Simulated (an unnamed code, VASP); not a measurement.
# One calculation of MnS, two programs

The input INCAR:

```
SYSTEM = MnS
PREC     = Accurate       ! precision mode
ENCUT    = 600            ! plane-wave cutoff, eV
EDIFF    = 1E-6           ! SCF threshold, eV
ISMEAR   = -1             ! smearing method
SIGMA    = 0.05           ! smearing width, eV
LREAL    = .False.        ! projectors in reciprocal space
LASPH    = .True.         ! aspherical terms in the spheres
NELM     = 150            ! most SCF steps
ALGO     = Normal         ! electronic algorithm
ISIF     = 3              ! what is computed and relaxed
LWAVE    = .False.        ! write WAVECAR
LCHARG   = .False.        ! write CHGCAR
ISPIN    = 2              ! spin polarisation
MAGMOM   = 4 0            ! initial moments
LORBIT   = 11             ! projections on sites
LMAXMIX  = 4              ! l up to which the mixer works
GGA      = PS             ! functional
IVDW     = 12             ! dispersion correction
IBRION   = 2              ! ionic algorithm
NSW      = 60             ! ionic steps
EDIFFG   = -0.01          ! ionic threshold
```

KPOINTS

```
regular mesh
0
Gamma
  9 9 9
  0 0 0
```

File POSCAR:

```
MnS
1.0
    0.0000000000      2.6045000000      2.6045000000
    2.6045000000      0.0000000000      2.6045000000
    2.6045000000      2.6045000000      0.0000000000
Mn S
1 1
Direct
    0.0000000000      0.0000000000      0.0000000000
    0.5000000000      0.5000000000      0.5000000000
```

Contents of input.yaml:

```yaml
crystal:
  lattice:
    - [0.0, 2.6045, 2.6045]
    - [2.6045, 0.0, 2.6045]
    - [2.6045, 2.6045, 0.0]
  atoms:
    - { symbol: Mn, position: [0.0, 0.0, 0.0], spin: 4.0 }
    - { symbol: S, position: [0.5, 0.5, 0.5] }
hamiltonian:
  xc: pbesol
  pseudopotentials: { kind: paw }
  dispersion: d3bj
magnetization:
  spin_polarized: true
kpoints:
  mp_grid: { grid: [9, 9, 9] }
scf:
  occupations: { method: fermi_dirac, width: 0.05 }
output:
  forces: true
  stress: true
relax:
  f_tol: 0.01
  max_steps: 40
  cell: { stress_tol: 0.05 }
```

Alike in both runs: task relaxation of cell and atoms; functional PBEsol; dispersion D3(BJ); k mesh 9 × 9 × 9; occupations fermi-dirac, width 0.05 eV; collinear spin.

|  | VASP | unnamed code |
| --- | --- | --- |
| version | VASP 6.6.1 | unnamed code |
| potentials or method | VASP PAW PBE potentials, release 64 (Mn_pv, S) | unnamed-code PAW |
| plane-wave cutoff (eV) | 600 | 420 |
| valence electrons in the cell | 19 | 21 |

VASP gave:

```
net moment per atom (μB)                                                      : 1.97
size of the moment on the site where the two differ most (μB)                 : 3.65
relaxed volume (Å³/atom)                                                      : 14.40
relaxed length of the cell vector where the two differ most in proportion (Å) : 3.441
```

Q: What did the unnamed code give for the same quantities?

A: net moment per atom (μB): 2.14; size of the moment on the site where the two differ most (μB): 3.83; relaxed volume (Å³/atom): 15.76; relaxed length of the cell vector where the two differ most in proportion (Å): 3.546.

The net moments are unlike, so the other rows may belong to different states. VASP's potentials were made for PBE, not for PBEsol. Site moments also hang on the region over which each program counts them. VASP's potentials hold 19 valence electrons a cell and the unnamed code's 21, so a difference there can come from the potentials and not from the codes.

Noted on VASP's run: the volume moved by over 15 %. Noted on the unnamed code's run: the plane-wave basis is chosen anew once the cell has moved, so the energies of steps on either side of that aren't comparable.

How long it took:

|  | VASP | unnamed code |
| --- | --- | --- |
| wall time | not given | 30 s |
| run on | 1 core | 2 threads |
| processor | AMD EPYC 9R45 (Zen 5) | Arm Neoverse V1 |
| launch command | `mpirun -np 1 vasp_std > vasp.out` | `dft run input.yaml --threads 2 --pin off --max-ram 5632MiB --backend cpu --events-out ev --progress --plain --runs-dir out` |

Each time is that of a single run on a host shared with other jobs, which can slow it. The unnamed code's time covers its whole relaxation, of 20 steps. The unnamed code was a development build.
